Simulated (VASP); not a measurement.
# Ti2RuC3 (P-6m2) in VASP: single point with PBE

Aim: the single point of Ti2RuC3 with PBE.

Everything below comes from runs of VASP 6.6.1. Logs are shortened: lines on timing, memory, paths and dates and some standing lists are left out, and cuts for length are marked.

## (1) The cell of the first run

It takes space group P-6m2 (No. 187, hexagonal). Conventional cell: a = 2.989 Å, b = 2.989 Å, c = 8.315 Å, α = 90.00°, β = 90.00°, γ = 120.00°. Ti (site symmetry 3m) has 4 C at 2.07 to 2.15 Å and 3 Ru at 2.71 Å within 2.8 Å. Ru (site symmetry -6m2) has 6 Ti at 2.71 Å and 6 Ru at 2.99 Å within 3.6 Å. Within 2.2 Å of C (site symmetry 3m) lie 4 C at 1.57 to 1.89 Å and 3 Ti at 2.15 Å. C (site symmetry -6m2) has 6 C at 1.89 Å and 2 Ti at 2.07 Å within 2.5 Å.

The cell was generated, and may not be a known phase.

## (2) Single point, PBE

Contents of INCAR:

```
SYSTEM = Ti2RuC3
ALGO = Normal
EDIFF = 1E-6
ENCUT = 600
GGA = PE
GGA_COMPAT = .False.
ISIF = 2
ISMEAR = 0
LASPH = .True.
LCHARG = .True.
LELF = .True.
LREAL = .False.
LVHAR = .True.
LWAVE = .False.
NBANDS = 34
NELM = 120
PREC = Accurate
SIGMA = 0.2
```

Contents of KPOINTS:

```
k-points
0
Gamma
  5 5 2
  0 0 0
```

Contents of POSCAR:

```
Ti2RuC3
1.0
    2.9885383535      0.0000000000      0.0000000000
   -1.4942691767      2.5881501343      0.0000000000
    0.0000000000      0.0000000000      8.3149129090
Ti Ru C
2 1 3
Direct
    0.6666666667      0.3333333333      0.7490915998
    0.6666666667      0.3333333333      0.2509084002
    0.0000000000      0.0000000000      0.0000000000
    0.3333333333      0.6666666667      0.5941999846
    0.3333333333      0.6666666667      0.4058000154
    0.6666666667      0.3333333333      0.5000000000
```

Potentials or basis: VASP PAW PBE potentials, release 64 (Ti_sv, Ru_pv, C).

Run with:

```sh
> cat potpaw_PBE.64/Ti_sv/POTCAR potpaw_PBE.64/Ru_pv/POTCAR potpaw_PBE.64/C/POTCAR > POTCAR
> mpirun -np 1 vasp_std > vasp.out
```

OUTCAR:

```text
SYSTEM = Ti2RuC3
   EDIFF = 1E-6
   ENCUT = 600
   GGA = PE
   ISIF = 2
   ISMEAR = 0
   LASPH = .True.
   LREAL = .False.
   NELM = 120
   PREC = Accurate

 ion  position               nearest neighbor table
   1  0.667  0.333  0.749-   6 2.07   4 2.15   4 2.15   4 2.15   3 2.71   3 2.71   3 2.71
   2  0.667  0.333  0.251-   6 2.07   5 2.15   5 2.15   5 2.15   3 2.71   3 2.71   3 2.71
   3  0.000  0.000  0.000-   1 2.71   2 2.71   1 2.71   2 2.71   1 2.71   2 2.71
   4  0.333  0.667  0.594-   5 1.57   6 1.89   6 1.89   6 1.89   1 2.15   1 2.15   1 2.15
   5  0.333  0.667  0.406-   4 1.57   6 1.89   6 1.89   6 1.89   2 2.15   2 2.15   2 2.15
   6  0.667  0.333  0.500-   4 1.89   5 1.89   4 1.89   5 1.89   4 1.89   5 1.89   1 2.07   2 2.07

  LATTYP: Found a hexagonal cell.
 ALAT       =     2.9885383535
 C/A-ratio  =     2.7822674249

  Lattice vectors:

 A1 = (   2.9885383535,   0.0000000000,   0.0000000000)
 A2 = (  -1.4942691767,   2.5881501343,   0.0000000000)
 A3 = (   0.0000000000,   0.0000000000,   8.3149129090)

Analysis of symmetry for initial positions (statically):
=====================================================================
 Subroutine PRICEL returns:
 Original cell was already a primitive cell.

 Routine SETGRP: Setting up the symmetry group for a
 hexagonal supercell.

 Subroutine GETGRP returns: Found 12 space group operations
 (whereof 12 operations were pure point group operations)
 out of a pool of 24 trial point group operations.

The static configuration has the point symmetry D_3h.

Analysis of symmetry for dynamics (positions and initial velocities):
=====================================================================
 Subroutine PRICEL returns:
 Original cell was already a primitive cell.

 Routine SETGRP: Setting up the symmetry group for a
 hexagonal supercell.

 Subroutine GETGRP returns: Found 12 space group operations
 (whereof 12 operations were pure point group operations)
 out of a pool of 24 trial point group operations.

The dynamic configuration has the point symmetry D_3h.

 Subroutine INISYM returns: Found 12 space group operations
 (whereof 12 operations are pure point group operations),
 and found     1 'primitive' translations

----------------------------------------------------------------------------------------

                                     Primitive cell

  volume of cell :      64.3141

  direct lattice vectors                    reciprocal lattice vectors
     2.988538354  0.000000000  0.000000000     0.334611734  0.193188175  0.000000000
    -1.494269177  2.588150134  0.000000000     0.000000000  0.386376349  0.000000000
     0.000000000  0.000000000  8.314912909     0.000000000  0.000000000  0.120265842

  length of vectors
     2.988538354  2.988538353  8.314912909     0.386376349  0.386376349  0.120265842

  position of ions in fractional coordinates (direct lattice)
     0.666666667  0.333333333  0.749091600
     0.666666667  0.333333333  0.250908400
     0.000000000  0.000000000  0.000000000
     0.333333333  0.666666667  0.594199985
     0.333333333  0.666666667  0.405800015
     0.666666667  0.333333333  0.500000000

  ion indices of the primitive-cell ions
   primitive index   ion index
                 1           1
                 2           2
                 3           3
                 4           4
                 5           5
                 6           6

----------------------------------------------------------------------------------------

 KPOINTS: k-points

Automatic generation of k-mesh.
 Grid dimensions read from file:
 generate k-points for:    5    5    2

 Generating k-lattice:

  Cartesian coordinates                     Fractional coordinates (reciprocal lattice)
     0.066922347  0.038637635  0.000000000     0.200000000  0.000000000  0.000000000
     0.000000000  0.077275270  0.000000000     0.000000000  0.200000000  0.000000000
     0.000000000  0.000000000  0.060132921     0.000000000  0.000000000  0.500000000

  Length of vectors
     0.077275270  0.077275270  0.060132921

  Shift w.r.t. Gamma in fractional coordinates (k-lattice)
     0.000000000  0.000000000  0.000000000

 Subroutine IBZKPT returns following result:
 ===========================================

 Found     10 irreducible k-points:

 Following reciprocal coordinates:
            Coordinates               Weight
  0.000000  0.000000  0.000000      1.000000
  0.200000 -0.000000  0.000000      6.000000
  0.400000 -0.000000  0.000000      6.000000
  0.200000  0.200000  0.000000      6.000000
  0.400000  0.200000  0.000000      6.000000
  0.000000  0.000000  0.500000      1.000000
  0.200000 -0.000000  0.500000      6.000000
  0.400000 -0.000000  0.500000      6.000000
  0.200000  0.200000  0.500000      6.000000
  0.400000  0.200000  0.500000      6.000000
   k-points           NKPTS =     10   k-points in BZ     NKDIM =     10   number of bands    NBANDS=     34
   number of dos      NEDOS =    301   number of ions     NIONS =      6
   total plane-waves  NPLWV =  40320
   dimension x,y,z NGX =    24 NGY =   24 NGZ =   70
   dimension x,y,z NGXF=    48 NGYF=   48 NGZF=  140
   ions per type =               2   1   3
   NGX,Y,Z   is equivalent  to a cutoff of  13.35, 13.35, 14.00 a.u.
   NGXF,Y,Z  is equivalent  to a cutoff of  26.70, 26.70, 27.99 a.u.
 SYSTEM =  Ti2RuC3
   PREC   = accura    normal or accurate (medium, high low for compatibility)
   ISTART =      0    job   : 0-new  1-cont  2-samecut
   ICHARG =      2    charge: 1-file 2-atom 10-const
   ISPIN  =      1    spin polarized calculation?
   LNONCOLLINEAR =      F non collinear calculations
   LSORBIT =      F    spin-orbit coupling
   LASPH  =      T    aspherical Exc in radial PAW
   ENCUT  =  600.0 eV  44.10 Ry    6.64 a.u.   5.97  5.97 16.61*2*pi/ulx,y,z
   NELM   =    120;   NELMIN=  2; NELMDL= -5     # of ELM steps
   EDIFF  = 0.1E-05   stopping-criterion for ELM
   LREAL  =      F    real-space projection
   EDIFFG = 0.1E-04   stopping-criterion for IOM
   NSW    =      0    number of steps for IOM
   IBRION =     -1    ionic relax: 0-MD 1-quasi-New 2-CG
   NFREE  =      0    steps in history (QN), initial steepest desc. (CG)
   ISIF   =      2    stress and relaxation
   ISYM   =      2    0-nonsym 1-usesym 2-fastsym
   POTIM  = 0.5000    time-step for ionic-motion
   TEBEG  =    0.0;   TEEND  =   0.0 temperature during run
   PSTRESS=    0.0 pullay stress
   NELECT =      50.0000    total number of electrons
   NUPDOWN=      -1.0000    fix difference up-down
   EMIN   =  10.00;   EMAX   =-10.00  energy-range for DOS
   EFERMI =   0.00;   METHOD = LEGACY
   ISMEAR =     0;   SIGMA  =   0.20  broadening in eV -4-tet -1-fermi 0-gaus
   EFERMI_NEDOS =   21; number of points for ismear=-14 and -15
   IALGO  =     38    algorithm
   IMIX   =      4    mixing-type and parameters
     AMIX     =   0.40;   BMIX     =  1.00
     AMIX_MAG =   1.60;   BMIX_MAG =  1.00
  volume/ion in A,a.u.               =      10.72        72.34
  Fermi-wavevector in a.u.,A,eV,Ry     =   1.505322  2.844647 30.830737  2.265995
  Thomas-Fermi vector in A             =   2.616186
   LORBIT       =      0    0 simple, 1 ext, 2 COOP (PROOUT), +10 PAW based schemes
   GGA     = PE    functional components
   LHFCALC =     F    Hartree Fock is set to
   AEXX    =    0.0000 exact exchange contribution
   IVDW    =     0    specifies the selected vdW correction
   LEPSILON=     F    determine dielectric tensor
   LRPA    =     F    only Hartree local field effects (RPA)
 non-spin polarized calculation
 Gauss-broadening in eV      SIGMA  =   0.20
  energy-cutoff  :      600.00
  volume of cell :       64.31
 maximum number of plane-waves:      2174
 NGX is ok and might be reduce to    24

 number of electron      50.0000007 magnetization

 Free energy of the ion-electron system (eV)
  ---------------------------------------------------
  ext. energy  EPLUGINS =         0.00000000
  ---------------------------------------------------
  free energy    TOTEN  =       -48.46488718 eV

  energy without entropy =      -48.39802553  energy(sigma->0) =      -48.43145635

 E-fermi :   9.8246     XC(G=0): -12.6635

 val. band max:        9.7428970694   @ k =   0.4000  -0.0000   0.5000
 cond. band min:       9.8413242901   @ k =   0.2000   0.2000   0.0000
 fundamental gap:      0.0984272208
 Fermi energy:         9.8245606951

 k-point     1 :       0.0000    0.0000    0.0000
  band No.  band energies     occupation
      1     -46.8206      2.00000
      2     -46.8198      2.00000
      3     -32.4169      2.00000
      4     -32.4157      2.00000
      5     -32.4157      2.00000
      6     -23.2124      2.00000
[... 26 lines left out ...]
     33      12.7297      0.00000
     34      12.7297      0.00000

 k-point     2 :       0.2000   -0.0000    0.0000
  band No.  band energies     occupation
      1     -46.7987      2.00000
      2     -46.7982      2.00000
      3     -32.5112      2.00000
      4     -32.4391      2.00000
      5     -32.4038      2.00000
      6     -23.1792      2.00000
[... 26 lines left out ...]
     33      12.9142      0.00000
     34      13.4994      0.00000

 k-point     3 :       0.4000   -0.0000    0.0000
  band No.  band energies     occupation
      1     -46.7631      2.00000
      2     -46.7628      2.00000
      3     -32.6630      2.00000
      4     -32.4766      2.00000
      5     -32.3827      2.00000
      6     -23.2876      2.00000
[... 26 lines left out ...]
     33      13.2626      0.00000
     34      14.4973      0.00000

 k-point     4 :       0.2000    0.2000    0.0000
  band No.  band energies     occupation
      1     -46.7699      2.00000
      2     -46.7697      2.00000
      3     -32.6098      2.00000
      4     -32.4944      2.00000
      5     -32.3867      2.00000
      6     -23.2026      2.00000
[... 26 lines left out ...]
     33      13.4443      0.00000
     34      13.9367      0.00000

 k-point     5 :       0.4000    0.2000    0.0000
  band No.  band energies     occupation
      1     -46.7522      2.00000
      2     -46.7517      2.00000
      3     -32.6568      2.00000
      4     -32.5420      2.00000
      5     -32.3761      2.00000
      6     -23.2745      2.00000
[... 26 lines left out ...]
     33      13.6369      0.00000
     34      14.3515      0.00000

 k-point     6 :       0.0000    0.0000    0.5000
  band No.  band energies     occupation
      1     -46.8209      2.00000
      2     -46.8196      2.00000
      3     -32.4169      2.00000
      4     -32.4158      2.00000
      5     -32.4158      2.00000
      6     -23.1905      2.00000
[... 26 lines left out ...]
     33      12.9887      0.00000
     34      12.9891      0.00000

 k-point     7 :       0.2000   -0.0000    0.5000
  band No.  band energies     occupation
      1     -46.7989      2.00000
      2     -46.7980      2.00000
      3     -32.5112      2.00000
      4     -32.4391      2.00000
      5     -32.4038      2.00000
      6     -23.1679      2.00000
[... 26 lines left out ...]
     33      13.0308      0.00000
     34      13.6785      0.00000

 k-point     8 :       0.4000   -0.0000    0.5000
  band No.  band energies     occupation
      1     -46.7630      2.00000
      2     -46.7630      2.00000
      3     -32.6630      2.00000
      4     -32.4765      2.00000
      5     -32.3827      2.00000
      6     -23.2844      2.00000
[... 26 lines left out ...]
     33      13.1490      0.00000
     34      14.4114      0.00000

 k-point     9 :       0.2000    0.2000    0.5000
  band No.  band energies     occupation
      1     -46.7699      2.00000
      2     -46.7697      2.00000
      3     -32.6098      2.00000
      4     -32.4944      2.00000
      5     -32.3867      2.00000
      6     -23.2009      2.00000
[... 26 lines left out ...]
     33      13.2455      0.00000
     34      13.9426      0.00000

 k-point    10 :       0.4000    0.2000    0.5000
  band No.  band energies     occupation
      1     -46.7521      2.00000
      2     -46.7519      2.00000
      3     -32.6568      2.00000
      4     -32.5420      2.00000
      5     -32.3761      2.00000
      6     -23.2716      2.00000
[... 26 lines left out ...]
     33      13.7781      0.00000
     34      14.2434      0.00000

------------------------ aborting loop because EDIFF is reached ----------------------------------------

  FORCE on cell =-STRESS in cart. coord.  units (eV):
  Direction    XX          YY          ZZ          XY          YZ          ZX
  --------------------------------------------------------------------------------------
  -------------------------------------------------------------------------------------
  Total       -0.1821600     -0.1821600      0.1238089     -0.0000000      0.0000000      0.0000000
  in kB       -4.5379288     -4.5379288      3.0842989     -0.0000000      0.0000000      0.0000000
  external PRESSURE =      -1.9971862 kB  Pullay stress =       0.0000000 kB

 VOLUME and BASIS-vectors are now :
 -----------------------------------------------------------------------------
  energy-cutoff  :      600.00
  volume of cell :       64.31
      direct lattice vectors                 reciprocal lattice vectors
     2.988538354  0.000000000  0.000000000     0.334611734  0.193188175  0.000000000
    -1.494269177  2.588150134  0.000000000     0.000000000  0.386376349  0.000000000
     0.000000000  0.000000000  8.314912909     0.000000000  0.000000000  0.120265842

 POSITION                                       TOTAL-FORCE (eV/Angst)
 -----------------------------------------------------------------------------------
      1.49427      0.86272      6.22863        -0.000000      0.000000      0.020318
      1.49427      0.86272      2.08628        -0.000000      0.000000     -0.020318
      0.00000      0.00000      0.00000        -0.000000     -0.000000     -0.000000
     -0.00000      1.72543      4.94072         0.000000     -0.000000      0.009604
     -0.00000      1.72543      3.37419         0.000000     -0.000000     -0.009604
      1.49427      0.86272      4.15746        -0.000000     -0.000000     -0.000000
 -----------------------------------------------------------------------------------
    total drift:                               -0.000000      0.000000      0.000000

  FREE ENERGIE OF THE ION-ELECTRON SYSTEM (eV)
  ---------------------------------------------------
  free  energy   TOTEN  =       -48.4648871768 eV

  energy  without entropy=      -48.3980255281  energy(sigma->0) =      -48.43145635
```

Wall time 38 s (1 thread of Intel Xeon (Emerald Rapids), shared host); peak memory 0.2 GiB.

What came out:

```
Free energy            : -48.4649 eV
Pressure               : -0.2 GPa
Largest force          : 0.020 eV/Å
Band gap on the k mesh : zero (bands 25 and 26 overlap by 1.24 eV)
```

Forces on the atoms (eV/Å):
```
Ti   0.000  0.000  0.020
Ti   0.000  0.000 -0.020
Ru   0.000  0.000  0.000
C    0.000  0.000  0.010
C    0.000  0.000 -0.010
C    0.000  0.000  0.000
```

Caveat: the k points lie up to 0.49 Å⁻¹ apart, too coarse for converged energies and pressures of a metal.

The gap in the log of VASP goes by the Fermi energy; the results here count the filled bands.